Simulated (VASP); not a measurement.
# Al32Cu (a cell with a defect) in VASP: a series of runs, part 2 of 2

VASP 6.6.1. Earlier steps stand in the parts before.

**4. Single point, PBE+D3(BJ)**

Contents of INCAR:

```
SYSTEM = Al32Cu
PREC = Accurate
ENCUT = 520
EDIFF = 1E-6
ISMEAR = 0
SIGMA = 0.15
LREAL = Auto
LASPH = .TRUE.
NELM = 60
ALGO = Normal
ISIF = 2
LWAVE = .FALSE.
LCHARG = .FALSE.
GGA = PE
IVDW = 12
NBANDS = 76
```

Contents of KPOINTS:

```
Automatic mesh
0
G
  3 3 3
  0 0 0
```

Contents of POSCAR:

```
Al32Cu
1.0
    8.1000000000      0.0000000000      0.0000000000
    0.0000000000      8.1000000000      0.0000000000
    0.0000000000      0.0000000000      8.1000000000
Al Cu
32 1
Direct
    0.5032080247     -0.0102180247      0.0274448148
    0.7523029630      0.2471900000      0.0012690123
    0.7573332099     -0.0010825926      0.2496388889
    0.0032907407      0.0017933333      0.0054043210
    0.2504891358      0.2436709877      0.0142788889
    0.4888169136      0.4962681481     -0.0109883951
    0.7438007407      0.7426817284      0.0054048148
    0.2461901235      0.0089208642      0.2496500000
    0.5045327160      0.2565334568      0.2498437037
    0.7495313580      0.4946296296      0.2497309877
    0.5032282716     -0.0105033333      0.4718835802
    0.7524793827      0.2473361728      0.4980159259
    0.7965749383      0.0058585185      0.7498995062
   -0.0015414815      0.5022997531      0.0021176543
    0.2470416049      0.7602082716      0.0282860494
   -0.0044707407      0.2528027160      0.2498781481
    0.2451570370      0.4943050617      0.2499822222
    0.5031592593      0.7309423457      0.2495779012
    0.0033159259      0.0018029630      0.4940203704
    0.2508174074      0.2436624691      0.4861356790
    0.4889103704      0.4964001235      0.5108044444
    0.7439533333      0.7428514815      0.4942372840
    0.2351346914     -0.0197656790      0.7499091358
    0.5323053086      0.1598064198      0.7491753086
    0.7345090123      0.4818940741      0.7499643210
   -0.0089277778      0.7496218519      0.2496872840
   -0.0015919753      0.5024570370      0.4975280247
    0.2470935802      0.7602937037      0.4707435802
    0.0181846914      0.2680914815      0.7499264198
    0.2400319753      0.6106732099      0.7491929630
    0.5230858025      0.7817455556      0.7498814815
   -0.0405143210      0.7381839506      0.7499650617
    0.3287201235      0.3482275309      0.7506816049
```

Potentials or basis: VASP PAW PBE potentials, release 64 (Al, Cu).

Command:

```bash
$ cat potpaw_PBE.64/Al/POTCAR potpaw_PBE.64/Cu/POTCAR > POTCAR
$ mpirun -np 1 vasp_std > vasp.out
```

OUTCAR:

```text
SYSTEM = Al32Cu
   PREC = Accurate
   ENCUT = 520
   EDIFF = 1E-6
   ISMEAR = 0
   LREAL = Auto
   LASPH = .TRUE.
   NELM = 60
   ISIF = 2
   GGA = PE
   IVDW = 12
 IVDW          = 12

 ion  position               nearest neighbor table
   1  0.503  0.990  0.027-  24 2.65   3 2.74   8 2.76  18 2.76  15 2.79   7 2.80   9 2.81  31 2.81
                             5 2.90   2 2.91  23 3.13  13 3.27
   2  0.752  0.247  0.001-  25 2.79  24 2.80  16 2.82  10 2.84   4 2.84   9 2.84   3 2.84  13 2.85
                            14 2.87   1 2.91   6 2.94  29 2.97
   3  0.757  0.999  0.250-   1 2.74  11 2.74  26 2.77   4 2.81  19 2.81  16 2.82   2 2.84  12 2.85
                             7 2.87  22 2.87   9 2.92  18 2.99
   4  0.003  0.002  0.005-  13 2.66  15 2.79   8 2.79  23 2.80   5 2.80   3 2.81  16 2.84   2 2.84
                            26 2.85   7 2.97  29 2.99  32 2.99
   5  0.250  0.244  0.014-  33 2.38   8 2.69  17 2.79   4 2.80   9 2.81  16 2.81   6 2.82  29 2.86
                             1 2.90  14 2.93  23 3.03  24 3.21
   6  0.489  0.496  0.989-  33 2.62  25 2.78   5 2.82  18 2.84   9 2.87   7 2.88  17 2.89  15 2.92
                             2 2.94  30 2.95  10 2.99  31 3.03
   7  0.744  0.743  0.005-  32 2.71  31 2.75  18 2.78   1 2.80  26 2.82  10 2.82  14 2.84   3 2.87
                             6 2.88  25 2.96   4 2.97  13 3.00
   8  0.246  0.009  0.250-   5 2.69  28 2.69  15 2.70  20 2.70   1 2.76  11 2.76   4 2.79  19 2.79
                            16 2.83   9 2.90  26 2.95  18 3.07
   9  0.505  0.257  0.250-  10 2.77   5 2.81  20 2.81  11 2.81   1 2.81  12 2.84   2 2.84  17 2.85
[... 13 lines left out ...]
  16  0.996  0.253  0.250-  10 2.79   5 2.81  17 2.81  12 2.81   2 2.82  20 2.82   3 2.82   8 2.83
                            19 2.84   4 2.84  14 2.85  27 2.85
  17  0.245  0.494  0.250-   5 2.79  20 2.79  28 2.80  15 2.80  16 2.81  27 2.83  14 2.83  18 2.84
                             9 2.85  21 2.89   6 2.89  26 2.92
  18  0.503  0.731  0.250-  28 2.75  15 2.75  11 2.76   1 2.76  10 2.77   7 2.78  22 2.78  17 2.84
                             6 2.84  21 2.85   3 2.99   8 3.07
  19  0.003  0.002  0.494-  13 2.66  28 2.79   8 2.79  23 2.80  20 2.80   3 2.81  16 2.84  12 2.84
                            26 2.85  22 2.97  29 2.99  32 3.00
  20  0.251  0.244  0.486-  33 2.39   8 2.70  17 2.79  19 2.80   9 2.81  16 2.82  21 2.82  29 2.86
                            11 2.90  27 2.93  23 3.02  24 3.19
  21  0.489  0.496  0.511-  33 2.63  25 2.78  20 2.82  18 2.85   9 2.87  22 2.88  17 2.89  28 2.92
                            12 2.94  30 2.94  10 2.99  31 3.03  24 3.36
[... 246 lines left out ...]
   NGX = 31   NGY = 31   NGZ = 31

 number of electron     107.0000003 magnetization

 Free energy of the ion-electron system (eV)
  ---------------------------------------------------
  ext. energy  EPLUGINS =         0.00000000
  ---------------------------------------------------
  free energy    TOTEN  =      -122.48021898 eV

  energy without entropy =     -122.37649279  energy(sigma->0) =     -122.42835589

 E-fermi :   8.0839     XC(G=0): -10.2980

 val. band max:        8.0653669285   @ k =   0.3333   0.3333   0.3333
 cond. band min:       8.0866686169   @ k =   0.0000   0.3333   0.0000
 fundamental gap:      0.0213016884
 Fermi energy:         8.0838719927

 k-point     1 :       0.0000    0.0000    0.0000
  band No.  band energies     occupation
      1      -3.0753      2.00000
      2      -0.9848      2.00000
      3      -0.8959      2.00000
      4      -0.8420      2.00000
      5      -0.8094      2.00000
      6      -0.7400      2.00000
[... 941 lines left out ...]
     64       9.8556      0.00000
     65       9.9191      0.00000
 [bands above 65 left out]

------------------------ aborting loop because EDIFF is reached ----------------------------------------

 Edisp (eV)  -11.45960

 E8    (eV) :    -5.1209

  FORCE on cell =-STRESS in cart. coord.  units (eV):
  Direction    XX          YY          ZZ          XY          YZ          ZX
  --------------------------------------------------------------------------------------
  -------------------------------------------------------------------------------------
  Total       0.83279    -0.39792     1.51733    -4.66096    -0.02794    -0.02261
  in kB       2.51068    -1.19965     4.57441   -14.05176    -0.08423    -0.06816
  external pressure =        1.96 kB  Pullay stress =        0.00 kB

 VOLUME and BASIS-vectors are now :
 -----------------------------------------------------------------------------
  energy-cutoff  :      520.00
  volume of cell :      531.44
      direct lattice vectors                 reciprocal lattice vectors
     8.100000000  0.000000000  0.000000000     0.123456790  0.000000000  0.000000000
     0.000000000  8.100000000  0.000000000     0.000000000  0.123456790  0.000000000
     0.000000000  0.000000000  8.100000000     0.000000000  0.000000000  0.123456790

 POSITION                                       TOTAL-FORCE (eV/Angst)
 -----------------------------------------------------------------------------------
      4.07599      8.01723      0.22230        -0.001266      0.003349     -0.049843
      6.09365      2.00224      0.01028         0.020234      0.006258     -0.012649
      6.13440      8.09123      2.02208        -0.014795     -0.004103      0.003056
      0.02665      0.01453      0.04378        -0.000179     -0.021762     -0.012973
      2.02896      1.97374      0.11566        -0.045301     -0.038595      0.108661
      3.95942      4.01977      8.01099        -0.024882     -0.038525     -0.105767
[... 25 lines left out ...]
      7.77183      5.97929      6.07472         0.081930      0.010498     -0.000826
      2.66263      2.82064      6.08052        -0.372077     -0.158428     -0.019403
 -----------------------------------------------------------------------------------
    total drift:                                0.018353     -0.002418     -0.000848

  FREE ENERGIE OF THE ION-ELECTRON SYSTEM (eV)
  ---------------------------------------------------
  free  energy   TOTEN  =      -133.9398232073 eV

  energy  without entropy=     -133.8360970167  energy(sigma->0) =     -133.88796011
```

It took 9.2 min on 1 thread of AMD EPYC 9R45 (Zen 5), shared host; peak memory 0.65 GiB.

Results:

```
Free energy                : -133.9398 eV
Pressure                   : 0.2 GPa
Largest force              : 0.405 eV/Å
Band gap on the k mesh     : zero (an odd number of electrons rules out a gap without spin polarisation)
Dispersion energy per atom : -0.347 eV
```

Forces on the atoms (eV/Å):
```
Al  -0.001  0.003 -0.050
Al   0.020  0.006 -0.013
Al  -0.015 -0.004  0.003
Al   0.000 -0.022 -0.013
Al  -0.045 -0.039  0.109
Al  -0.025 -0.039 -0.106
Al   0.000  0.003 -0.019
Al   0.022 -0.047  0.008
Al   0.000 -0.004  0.004
Al  -0.003  0.011  0.002
Al  -0.002  0.002  0.040
Al   0.018  0.004  0.023
Al  -0.039 -0.045 -0.007
Al   0.018  0.013 -0.007
Al   0.024  0.011 -0.003
Al  -0.001 -0.006  0.000
Al   0.018  0.028 -0.001
Al  -0.008 -0.009  0.004
Al   0.001 -0.021  0.022
Al  -0.043 -0.037 -0.106
Al  -0.024 -0.041  0.108
Al  -0.003 -0.001  0.016
Al   0.089  0.076 -0.007
Al   0.103  0.205  0.006
Al   0.076  0.027 -0.006
Al   0.010  0.005 -0.001
Al   0.016  0.008  0.007
Al   0.023  0.021  0.000
Al  -0.056 -0.035 -0.004
Al   0.088  0.047  0.013
Al   0.028  0.027 -0.003
Al   0.082  0.010 -0.001
Cu  -0.372 -0.158 -0.019
```

**5. Single point, PBE+D3(BJ)**

Contents of INCAR:

```
PREC = Accurate
ENCUT = 520
EDIFF = 1E-6
ISMEAR = 0
SIGMA = 0.15
LREAL = Auto
LASPH = True
NELM = 80
ALGO = Normal
ISIF = 2
LWAVE = False
LCHARG = False
GGA = PE
IVDW = 12
NBANDS = 76
```

Contents of KPOINTS:

```
Automatic mesh
0
Gamma
  3 3 3
```

Contents of POSCAR:

```
Al32Cu
1.0
    8.1000000000      0.0000000000      0.0000000000
    0.0000000000      8.1000000000      0.0000000000
    0.0000000000      0.0000000000      8.1000000000
Al Cu
32 1
Direct
    0.5045900000     -0.0077871605      0.0167890123
    0.7541428395      0.2478460494      0.0037550617
    0.7539240741     -0.0027393827      0.2497167901
   -0.0003727160     -0.0029333333      0.0037408642
    0.2458751852      0.2410439506      0.0262761728
    0.4867206173      0.4902754321     -0.0172643210
    0.7443979012      0.7417955556      0.0041281481
    0.2485345679     -0.0001397531      0.2498475309
    0.5046760494      0.2537107407      0.2498043210
    0.7471804938      0.4956743210      0.2496293827
    0.5046258025     -0.0079741975      0.4826129630
    0.7542095062      0.2479260494      0.4956265432
    0.7791722222     -0.0041233333      0.7498216049
   -0.0004164198      0.5016249383      0.0010840741
    0.2485004938      0.7598437037      0.0210719753
   -0.0066532099      0.2502386420      0.2498987654
    0.2464455556      0.4982171605      0.2498982716
    0.5019969136      0.7333185185      0.2495867901
   -0.0002053086     -0.0029138272      0.4958180247
    0.2461887654      0.2412974074      0.4741896296
    0.4871432099      0.4906537037      0.5165990123
    0.7445549383      0.7420211111      0.4954398765
    0.2455179012     -0.0090602469      0.7499751852
    0.5436971605      0.1991034568      0.7493258025
    0.7429246914      0.4904525926      0.7498423457
   -0.0069433333      0.7483151852      0.2497054321
   -0.0005449383      0.5018260494      0.4984620988
    0.2485991358      0.7598730864      0.4782012346
   -0.0022108642      0.2573498765      0.7497876543
    0.2451482716      0.5951658025      0.7493953086
    0.5186075309      0.7732987654      0.7497981481
   -0.0273886420      0.7450534568      0.7499083951
    0.2913462963      0.3191277778      0.7506300000
```

Command:

```bash
$ cat potpaw_PBE.64/Al/POTCAR potpaw_PBE.64/Cu/POTCAR > POTCAR
$ mpirun -np 1 vasp_std > vasp.out
```

It took 9.1 min on 1 thread of AMD EPYC 9R45 (Zen 5), shared host; peak memory 0.65 GiB.

Results (log left out):

```yaml
Free_energy: -134.3468 eV
Pressure: -0.2 GPa
Largest_force: 0.312 eV/Å
Band_gap_on_the_k_mesh: zero (an odd number of electrons rules out a gap without spin polarisation)
Dispersion_energy_per_atom: -0.347 eV
```

Forces in eV/Å, atoms in the order of the input:
```
Al   0.015  0.024 -0.084
Al   0.017  0.015  0.006
Al  -0.021 -0.009  0.002
Al  -0.010 -0.027 -0.020
Al  -0.025 -0.018  0.090
Al  -0.004 -0.026 -0.053
Al   0.011  0.004 -0.020
Al   0.022 -0.059  0.004
Al   0.006 -0.017  0.002
Al  -0.004  0.025  0.003
Al   0.013  0.022  0.083
Al   0.021  0.015 -0.007
Al  -0.121 -0.064 -0.001
Al   0.021  0.010 -0.012
Al   0.026  0.007 -0.051
Al  -0.004 -0.006  0.002
Al   0.018  0.039 -0.001
Al  -0.001  0.030  0.002
Al  -0.011 -0.023  0.026
Al  -0.024 -0.018 -0.086
Al  -0.004 -0.029  0.051
Al   0.010  0.000  0.018
Al   0.082  0.082 -0.005
Al   0.104  0.294  0.004
Al   0.054  0.066 -0.001
Al   0.023 -0.006  0.000
Al   0.019  0.005  0.010
Al   0.027  0.010  0.050
Al  -0.151 -0.080 -0.004
Al   0.039 -0.102  0.007
Al  -0.013 -0.056 -0.002
Al   0.103  0.057 -0.001
Cu  -0.240 -0.167 -0.014
```

Stress tensor (GPa, compression positive):
```
 0.05 -0.95 -0.01
-0.95 -0.48 -0.01
-0.01 -0.01 -0.31
```

Levels at points of the mesh, in eV from the Fermi level:
```csv
k point,band 50,band 51,band 52,band 53,band 54,band 55,band 56,band 57
"(0.00, 0.00, 0.00)",-0.51,-0.15,-0.06,0.12,0.21,0.33,0.33,0.80
```

**6. Summary**

```tsv
cell	gap on the mesh (eV)	pressure (GPa)	largest force (eV/Å)
as given, atomic positions A	none	-0.3	0.30
as given, atomic positions B	none	0.2	0.42
as given, atomic positions C	none	0.2	0.40
as given, atomic positions D	none	-0.2	0.31
```

Alike in all rows: task single point; level PBE+D3(BJ); potentials or basis VASP PAW PBE potentials, release 64 (Al, Cu); no spin polarisation; k mesh 3 × 3 × 3; cutoff (eV) 520; smearing gaussian 0.15 eV.

Total energies depend on the potentials used, so only differences within one code and one set of settings carry meaning.

The gap in the log of VASP goes by the Fermi energy; the results here count the filled bands.